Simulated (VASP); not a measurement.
Input of a VASP 6.6.1 run:

Contents of INCAR:

```
ALGO = Normal ; EDIFF = 1E-6
EDIFFG = -0.01 ; ENCUT = 600
GGA = PE ; IBRION = 2
ISIF = 3 ; ISMEAR = 0
LASPH = T ; LCHARG = F
LREAL = F ; LWAVE = F
NELM = 60 ; NSW = 100
PREC = Accurate ; SIGMA = 0.1
```

Contents of KPOINTS:

```
k-points
0
Gamma
  12 12 2
```

File POSCAR:

```
Mg7Se
1.0
    3.5272304144      0.0000000000      0.0000000000
   -1.7636152072      3.0546711439      0.0000000000
    0.0000000000      0.0000000000     17.7756236010
Mg Se
7 1
Direct
    0.3333333333      0.6666666667      0.3656014479
    0.0000000000      0.0000000000      0.5000000000
    0.6666666667      0.3333333333      0.6343985521
    0.6666666667      0.3333333333      0.9042636540
    0.0000000000      0.0000000000      0.7672775890
    0.3333333333      0.6666666667      0.0957363460
    0.0000000000      0.0000000000      0.2327224110
    0.0000000000      0.0000000000      0.0000000000
```

Potentials or basis: VASP PAW PBE potentials, release 64 (Mg, Se).

Run with:

```console
$ cat potpaw_PBE.64/Mg/POTCAR potpaw_PBE.64/Se/POTCAR > POTCAR
$ mpirun -np 1 vasp_std > vasp.out
```

Q: Estimate the band gap on the k mesh.

A: Zero (bands 10 and 11 overlap by 1.25 eV).

Q: Predict the relaxed volume.

A: 24.12 Å³/atom.

Q: What does it give for the relaxed cell?

A: a = 3.499 Å, b = 3.499 Å, c = 18.195 Å, α = 90.00°, β = 90.00°, γ = 120.00°.

Forces in eV/Å, atoms in the order of the input:
```
Mg   0.000  0.000 -0.007
Mg   0.000  0.000  0.000
Mg   0.000  0.000  0.007
Mg   0.000  0.000 -0.006
Mg   0.000  0.000 -0.003
Mg   0.000  0.000  0.006
Mg   0.000  0.000  0.003
Se   0.000  0.000  0.000
```

Timing: the PBE cell relaxation behind this (8 atoms in its input) needed 21 min of wall time on one MPI rank of Intel Xeon Platinum 8259CL (Skylake/Cascade Lake). The host was shared with other jobs, which can slow a run.
